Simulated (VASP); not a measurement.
# AlP (F-43m) in VASP: vibrations by perturbation theory with PBEsol

Aim: the vibrations by perturbation theory of AlP with PBEsol.

Program: VASP 6.6.1. These are calculated values, not measurements. Logs are shortened: lines on timing, memory, paths and dates and some standing lists are left out, and cuts for length are marked.

### Step 1. The cell of the first run

The structure is cubic, space group F-43m (No. 216). The conventional cell has a = 5.178 Å, b = 5.178 Å, c = 5.178 Å, α = 90.00°, β = 90.00°, γ = 90.00°. Within 3.0 Å of Al (site symmetry -43m) lie 4 P at 2.24 Å. P (site symmetry -43m) has 4 Al at 2.24 Å within 3.0 Å.

### Step 2. Vibrations by perturbation theory, PBEsol

INCAR reads:

```
PREC = Accurate
ENCUT = 500
EDIFF = 1E-8
ISMEAR = 0
SIGMA = 0.01
LREAL = F
LASPH = T
NELM = 120
ALGO = Normal
ISIF = 2
LWAVE = F
LCHARG = T
GGA = PS
IBRION = 8
NSW = 1
LEPSILON = T
GGA_COMPAT = F
```

KPOINTS reads:

```
Automatic mesh
0
Gamma
  10 10 10
```

POSCAR reads:

```
AlP
1.0
    0.0000000000      2.5890475108      2.5890475108
    2.5890475108      0.0000000000      2.5890475108
    2.5890475108      2.5890475108      0.0000000000
Al P
1 1
Direct
    0.0000000000      0.0000000000      0.0000000000
    0.7500000000      0.7500000000      0.7500000000
```

Potentials or basis: VASP PAW PBE potentials, release 64 (Al, P).

Launch:

```console
$ cat potpaw_PBE.64/Al/POTCAR potpaw_PBE.64/P/POTCAR > POTCAR
$ mpirun -np 1 vasp_std > vasp.out
```

OUTCAR:

```text
PREC = Accurate
   ENCUT = 500
   EDIFF = 1E-8
   ISMEAR = 0
   LREAL = F
   LASPH = T
   NELM = 120
   ISIF = 2
   GGA = PS
   IBRION = 8
   NSW = 1
   LEPSILON = T

 ion  position               nearest neighbor table
   1  0.000  0.000  0.000-   2 2.24   2 2.24   2 2.24   2 2.24
   2  0.750  0.750  0.750-   1 2.24   1 2.24   1 2.24   1 2.24

  LATTYP: Found a face centered cubic cell.
 ALAT       =     5.1780950216

  Lattice vectors:

 A1 = (   0.0000000000,   2.5890475108,   2.5890475108)
 A2 = (   2.5890475108,   0.0000000000,   2.5890475108)
 A3 = (   2.5890475108,   2.5890475108,   0.0000000000)

Analysis of symmetry for initial positions (statically):
=====================================================================
 Subroutine PRICEL returns:
 Original cell was already a primitive cell.

 Routine SETGRP: Setting up the symmetry group for a
 face centered cubic supercell.

 Subroutine GETGRP returns: Found 24 space group operations
 (whereof 24 operations were pure point group operations)
 out of a pool of 48 trial point group operations.

The static configuration has the point symmetry T_d .

Analysis of symmetry for dynamics (positions and initial velocities):
=====================================================================
 Subroutine PRICEL returns:
 Original cell was already a primitive cell.

 Routine SETGRP: Setting up the symmetry group for a
 face centered cubic supercell.

 Subroutine GETGRP returns: Found 24 space group operations
 (whereof 24 operations were pure point group operations)
 out of a pool of 48 trial point group operations.

The dynamic configuration has the point symmetry T_d .

 Subroutine INISYM returns: Found 24 space group operations
 (whereof 24 operations are pure point group operations),
 and found     1 'primitive' translations

----------------------------------------------------------------------------------------

                                     Primitive cell

  volume of cell :      34.7096

  direct lattice vectors                    reciprocal lattice vectors
     0.000000000  2.589047511  2.589047511    -0.193121215  0.193121215  0.193121215
     2.589047511  0.000000000  2.589047511     0.193121215 -0.193121215  0.193121215
     2.589047511  2.589047511  0.000000000     0.193121215  0.193121215 -0.193121215

  length of vectors
     3.661466103  3.661466103  3.661466103     0.334495756  0.334495756  0.334495756

  position of ions in fractional coordinates (direct lattice)
     0.000000000  0.000000000  0.000000000
     0.750000000  0.750000000  0.750000000

  ion indices of the primitive-cell ions
   primitive index   ion index
                 1           1
                 2           2

----------------------------------------------------------------------------------------

 KPOINTS: Automatic mesh

Automatic generation of k-mesh.
 Grid dimensions read from file:
 generate k-points for:   10   10   10

 Generating k-lattice:

  Cartesian coordinates                     Fractional coordinates (reciprocal lattice)
    -0.019312121  0.019312121  0.019312121     0.100000000  0.000000000  0.000000000
[... 413 lines left out ...]
  ---------------------------------------------------
  free energy    TOTEN  =        -0.76212335 eV

  energy without entropy =       -0.76212335

------------------------ aborting loop because EDIFF is reached ----------------------------------------

--------------------------------------- Ionic step        2  -------------------------------------------

------------------------ aborting loop because EDIFF is reached ----------------------------------------

--------------------------------------- Ionic step        3  -------------------------------------------

------------------------ aborting loop because EDIFF is reached ----------------------------------------

 PIEZOELECTRIC TENSOR FIELD DIRECTION 3  (e Angst)
 -----------------------------------------------------------------------------
    -0.00107  1.45727  0.00000           (  0.00000 -0.02914  0.00000)
     1.45727 -0.00107  0.00000           ( -0.02914  0.00000  0.00000)
     0.00000  0.00000 -0.00026           (  0.00000  0.00000  0.00000)

 PIEZOELECTRIC TENSOR FIELD DIRECTION 3  (C/m^2)
 -----------------------------------------------------------------------------
    -0.00049  0.67267  0.00000
     0.67267 -0.00049  0.00000
     0.00000  0.00000 -0.00012

--------------------------------------- Ionic step        4  -------------------------------------------

------------------------ aborting loop because EDIFF is reached ----------------------------------------

[... ionic steps 5 to 6 ...]

--------------------------------------- Ionic step        7  -------------------------------------------

 Free energy of the ion-electron system (eV)
  ---------------------------------------------------
  ---------------------------------------------------
  free energy    TOTEN  =        -0.05001848 eV

  energy without entropy =       -0.05001848

------------------------ aborting loop because EDIFF is reached ----------------------------------------

 INTERNAL STRAIN TENSOR  FOR ION    2  DIRECTION 1   (eV/Angst):
 -----------------------------------------------------------------------------
    -0.00626  0.00000  0.00000
     0.00000  0.00503 16.41468
     0.00000 16.41468  0.00503

 MACROSCOPIC STATIC DIELECTRIC TENSOR (including local field effects in DFT)
 ------------------------------------------------------
           8.410864     0.000000    -0.000000
           0.000000     8.410864    -0.000000
           0.000000     0.000000     8.410864
 ------------------------------------------------------

 PIEZOELECTRIC TENSOR (including local field effects)  for field in x, y, z        (e  Angst)
          XX          YY          ZZ          XY          YZ          ZX
  --------------------------------------------------------------------------------
  x     0.00000     0.00000     0.00000     0.00000     1.45898    -0.00000
  y    -0.00000     0.00000     0.00000    -0.00000     0.00000     1.45898
  z     0.00000     0.00000     0.00000     1.45898    -0.00000    -0.00000

 PIEZOELECTRIC TENSOR (including local field effects)  for field in x, y, z        (C/m^2)
          XX          YY          ZZ          XY          YZ          ZX
  --------------------------------------------------------------------------------
  x     0.00000     0.00000     0.00000     0.00000     0.67345    -0.00000
  y    -0.00000     0.00000     0.00000    -0.00000     0.00000     0.67345
  z     0.00000     0.00000     0.00000     0.67345    -0.00000    -0.00000

 BORN EFFECTIVE CHARGES (including local field effects) (in |e|, cummulative output)
 ---------------------------------------------------------------------------------
 ion    1
    1     2.14052    -0.00000    -0.00000
    2    -0.00000     2.14052     0.00000
    3    -0.00000    -0.00000     2.14052
 ion    2
    1    -2.14052     0.00000     0.00000
    2     0.00000    -2.14052    -0.00000
    3     0.00000     0.00000    -2.14052

 INTERNAL STRAIN TENSOR FOR ION    2 for displacements in x,y,z  (eV/Angst):
          X           Y           Z          XY          YZ          ZX
  --------------------------------------------------------------------------------
  x    -0.00000    -0.00000    -0.00000     0.00000    16.41468     0.00000
  y     0.00000    -0.00000     0.00000     0.00000     0.00000    16.41468
  z    -0.00000    -0.00000    -0.00000    16.41468     0.00000     0.00000

 SECOND DERIVATIVES (NOT SYMMETRIZED)
 ------------------------------------
               1X          1Y          1Z          2X          2Y          2Z
  1X   -14.766485    0.000000    0.000000   14.766485    0.000000    0.000000
  1Y     0.000000  -14.766485    0.000000    0.000000   14.766485    0.000000
  1Z     0.000000    0.000000  -14.766485    0.000000    0.000000   14.766485
  2X    14.764394    0.000000    0.000000  -14.764394    0.000000    0.000000
  2Y     0.000000   14.764394    0.000000    0.000000  -14.764394    0.000000
  2Z     0.000000    0.000000   14.764394    0.000000    0.000000  -14.764394

 Eigenvectors and eigenvalues of the dynamical matrix
 ----------------------------------------------------

   1 f  =   15.819500 THz    99.396851 2PiTHz  527.681727 cm-1    65.424166 meV
             X         Y         Z           dx          dy          dz
      0.000000  0.000000  0.000000    -0.731084    0.000000    0.000000
      3.883571  3.883571  3.883571     0.682287    0.000000    0.000000
[... 21 lines left out ...]
   6 f/i=    0.000559 THz     0.003510 2PiTHz    0.018634 cm-1     0.002310 meV
             X         Y         Z           dx          dy          dz
      0.000000  0.000000  0.000000    -0.682287    0.000000    0.000000
      3.883571  3.883571  3.883571    -0.731084    0.000000    0.000000

--------------------------------------------------------------------------------------------------------

 MACROSCOPIC STATIC DIELECTRIC TENSOR IONIC CONTRIBUTION
 ------------------------------------------------------
           1.617745    -0.000000    -0.000000
          -0.000000     1.617745    -0.000000
          -0.000000    -0.000000     1.617745
 ------------------------------------------------------

 ELASTIC MODULI CONTR FROM IONIC RELAXATION (kBar)
 Direction    XX          YY          ZZ          XY          YZ          ZX
 --------------------------------------------------------------------------------
 XX          -0.0000      0.0000     -0.0000     -0.0000      0.0000     -0.0000
 YY           0.0000     -0.0000      0.0000     -0.0000     -0.0000      0.0000
 ZZ          -0.0000      0.0000     -0.0000      0.0000     -0.0000     -0.0000
 XY          -0.0000     -0.0000      0.0000   -835.9101      0.0000      0.0000
 YZ           0.0000     -0.0000     -0.0000      0.0000   -835.9101      0.0000
 ZX          -0.0000      0.0000     -0.0000      0.0000      0.0000   -835.9101
 --------------------------------------------------------------------------------

 PIEZOELECTRIC TENSOR IONIC CONTR  for field in x, y, z        (C/m^2)
          XX          YY          ZZ          XY          YZ          ZX
  --------------------------------------------------------------------------------
  x     0.00000    -0.00000    -0.00000     0.00000    -1.09423     0.00000
  y    -0.00000     0.00000    -0.00000    -0.00000     0.00000    -1.09423
  z    -0.00000    -0.00000     0.00000    -1.09423     0.00000     0.00000
```

Wall time 4.4 min (1 thread of Intel Xeon Platinum 8488C (Sapphire Rapids), shared host); peak memory 0.25 GiB.

What came out:

```yaml
Electronic_dielectric_tensor_diagonal: 8.41
Born_charges_mean_of_the_diagonal: Al +2.14; P -2.14 e
Highest_phonon_frequency_at_Γ_LO-TO_splitting_left_out: 528 cm⁻¹
```

Phonon frequencies in cm⁻¹ (negative: imaginary):
| q point | frequencies |
| --- | --- |
| (0.000, 0.000, 0.000) | 0 0 0 528 528 528 |

Electronic dielectric tensor:
```
8.41 0.00 0.00
0.00 8.41 0.00
0.00 0.00 8.41
```

Born effective charge tensors (e):
atom 1, Al
```
2.14 0.00 0.00
0.00 2.14 0.00
0.00 0.00 2.14
```
atom 2, P
```
-2.14  0.00  0.00
 0.00 -2.14  0.00
 0.00  0.00 -2.14
```

Caveat: the cell stands under pressure or tension, which shifts response properties.
